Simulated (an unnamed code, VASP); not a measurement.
## One calculation of Si2P3, two programs

```
Si P
1.0
     3.46212    0.00000    0.00000
    -1.73106    2.99828    0.00000
     0.00000    0.00000    7.94513
Si P
2 3
Direct
  0.66667 0.33333 0.80387
  0.33333 0.66667 0.19613
  0.66667 0.33333 0.34649
  0.33333 0.66667 0.65351
  0.00000 0.00000 0.00000
```

Change from the starting cell: species swapped into the Y2O3 type (P-3m1, No. 164).

Alike in both runs: functional PBE; k mesh 5 × 5 × 3; occupations gaussian, width 0.2 eV; no spin polarisation.

The unnamed code relaxed the structure, and its values are those at the end. VASP's run is a single point on that final structure, the one shown.

```csv
,VASP,unnamed code
version,VASP 6.6.1,unnamed code
potentials or method,"VASP PAW PBE potentials, release 64 (Si, P), cutoff 500 eV","scalar-relativistic, plane waves, PAW"
valence electrons in the cell,23,23
```

```tsv
	VASP	unnamed code	unnamed code less VASP
gap on the k mesh at the Fermi level (eV)	none	none	-
pressure (GPa)	-0.2	-0.1	+0.11
rms of the force components (eV/Å)	0.039	0.031	-0.0072
```

A gap of «none» marks a metal or a gap that the smearing closes.

The k mesh is coarse, so the values compare programs but aren't converged.

Cost of the runs:

|  | unnamed code | VASP |
| --- | --- | --- |
| wall time | 40 s | not given |
| run on | 1 thread | 1 core |
| processor | Intel Xeon at 2.5 GHz (Skylake/Cascade Lake) | AMD EPYC 7R43 (Zen 3) |
| launch command | `dft run input.yaml --threads 1 --pin off --max-ram 2560MiB --backend cpu --events-out ev --progress --plain --runs-dir out` | `mpirun -np 1 vasp_std > vasp.out` |

Each run was timed once on a shared host, so it is rough. The unnamed code's time covers its whole relaxation, of 17 steps. The unnamed code was a development build. These times show the scale of the cost.
